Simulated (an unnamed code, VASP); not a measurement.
## IrRu2: VASP beside the unnamed code

```xyz
3
Lattice="4.5848 0.0000 0.0000 -2.2924 3.9705 0.0000 0.0000 0.0000 2.5363" Properties=species:S:1:pos:R:3 pbc="T T T"
Ru    0.0000    2.6470    1.2681
Ru    2.2924    1.3235    1.2681
Ir    0.0000    0.0000    1.2681
```

Alike in both runs: functional PBE; k mesh 6 × 6 × 6; occupations gaussian, width 0.1 eV; no spin polarisation.

The unnamed code relaxed the structure, and its values are those at the end. VASP's run is a single point on that final structure, the one shown.

|  | VASP | unnamed code |
| --- | --- | --- |
| version | VASP 6.6.1 | unnamed code |
| potentials or method | VASP PAW PBE potentials, release 64 (Ru_pv, Ir) | scalar-relativistic, plane waves, PAW |
| plane-wave cutoff (eV) | 520 | 420 |
| valence electrons in the cell | 37 | 49 |

```tsv
	VASP	unnamed code	unnamed code less VASP
gap on the k mesh at the Fermi level (eV)	none	none	-
pressure (GPa)	0.1	0.0	-0.10
```

A gap of «none» marks a metal or a gap that the smearing closes. VASP's potentials hold 37 valence electrons a cell and the unnamed code's 49, so a difference there can come from the potentials and not from the codes.

The k mesh is coarse, so the values compare programs but aren't converged. Neither program's run includes spin-orbit coupling.

How long it took:

- unnamed code: 12 s of wall time on 1 thread of an Intel Xeon Gold 6455B (Sapphire Rapids), started by `dft run input.yaml --threads 1 --pin off --max-ram 2560MiB --backend cpu --events-out ev --progress --plain --runs-dir out`.

Each run was timed once on a host shared with other jobs, which can slow it. The unnamed code's time covers its whole relaxation, of 10 steps. The unnamed code was a development build.
